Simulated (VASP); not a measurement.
Set up this calculation in VASP 6.6.1, as the native input.

- Task: electric field gradients
- Functional: LDA
- Potentials or basis: VASP PAW LDA potentials, release 64 (Ga_d, As)
- Cutoff: 400 eV
- k mesh: 12 × 12 × 12
- Occupations: gaussian, width 0.01 eV
- Spin: no spin polarisation
- Dipole correction: no
- Further INCAR settings: ALGO = Normal; EDIFF = 1e-08; NBANDS = 16

The structure of GaAs lies in POSCAR:

```
GaAs
1.0
    0.0000000000      2.8335662500      2.8123675000
    2.8335662500      0.0000000000      2.8123675000
    2.8335662500      2.8335662500      0.0000000000
Ga As
1 1
Direct
    0.0000000000      0.0000000000      0.0000000000
    0.2500000000      0.2500000000      0.2500000000
```

These files were run (other wordings do the same):

INCAR

```
PREC     = Accurate       # precision mode
ENCUT    = 400            # plane-wave cutoff, eV
EDIFF    = 1E-8           # SCF threshold, eV
ISMEAR   = 0              # smearing method
SIGMA    = 0.01           # smearing width, eV
LREAL    = F              # projectors in reciprocal space
LASPH    = T              # aspherical terms in the spheres
NELM     = 120            # most SCF steps
ALGO     = Normal         # electronic algorithm
ISIF     = 2              # what is computed and relaxed
LWAVE    = F              # write WAVECAR
LCHARG   = F              # write CHGCAR
GGA      = CA             # functional
LEFG     = T            
NBANDS   = 16             # bands
GGA_COMPAT= F
```

KPOINTS

```
regular mesh
0
Gamma
  12 12 12
```

Potentials or basis: VASP PAW LDA potentials, release 64 (Ga_d, As).

The run is started by

```bash
$ cat potpaw_LDA.64/Ga_d/POTCAR potpaw_LDA.64/As/POTCAR > POTCAR
$ mpirun -np 1 vasp_std > vasp.out
```

Results of the run:

```
Pressure                                : -1.8 GPa
Band gap on the k mesh                  : 0.31 eV
Largest electric field gradient by atom : Ga +1.2; As -1.8 V/Å²
```

Caveat: semilocal functionals underestimate gaps, and a narrow one can read as zero; without QUAD_EFG the Cq values of the log hold for a quadrupole moment of 1 mb, not for the nuclei.

Wall time 61 s on 1 thread of Intel Xeon 8481C, on a shared host, peak memory 0.2 GiB.
